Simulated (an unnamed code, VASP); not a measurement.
## Two plane-wave programs on SiO2

```xyz
6
Lattice="4.0305 0.0000 0.0000 0.0000 4.0305 0.0000 0.0000 0.0000 2.7891" Properties=species:S:1:pos:R:3 pbc="T T T"
Si    2.0152    2.0152    1.3945
Si    0.0000    0.0000    0.0000
O     2.7989    2.7989    0.0000
O     0.7836    3.2469    1.3945
O     1.2316    1.2316    0.0000
O     3.2469    0.7836    1.3945
```

Alike in both runs: task single point; functional LDA; k mesh 6 × 6 × 8; occupations gaussian, width 0.05 eV; no spin polarisation.

|  | VASP | unnamed code |
| --- | --- | --- |
| version | VASP 6.6.1 | unnamed code |
| potentials or method | VASP PAW LDA potentials, release 64 (Si, O), cutoff 520 eV | scalar-relativistic, plane waves, PAW |
| valence electrons in the cell | 32 | 32 |

|  | VASP | unnamed code | unnamed code less VASP |
| --- | --- | --- | --- |
| gap on the k mesh at the Fermi level (eV) | 5.46 | 5.51 | +0.046 |
| least direct gap on the mesh (eV) | 5.46 | 5.51 | +0.046 |
| pressure (GPa) | 3.8 | 2.7 | -1.08 |
| traceless stress, the component that is largest in VASP (GPa) | -22.50 | -22.79 | -0.285 |
| rms of the force components (eV/Å) | 0.205 | 0.205 | 0.0000 |

LDA's correlation is that of Perdew and Zunger in VASP and of Perdew and Wang (1992) in the unnamed code. Atom by atom the forces differ by 0.000 eV/Å (rms over components).

Time and hardware:

- unnamed code: 6 s of wall time on 2 threads of an Arm Neoverse N1, started by `dft run input.yaml --threads 2 --pin off --max-ram 4096MiB --backend cpu --events-out ev --progress --plain --runs-dir out`.

Each time is that of a single run on a shared host, so it is rough. A time includes anything else that the run computed. The unnamed code was a development build. These times show the scale of the cost.
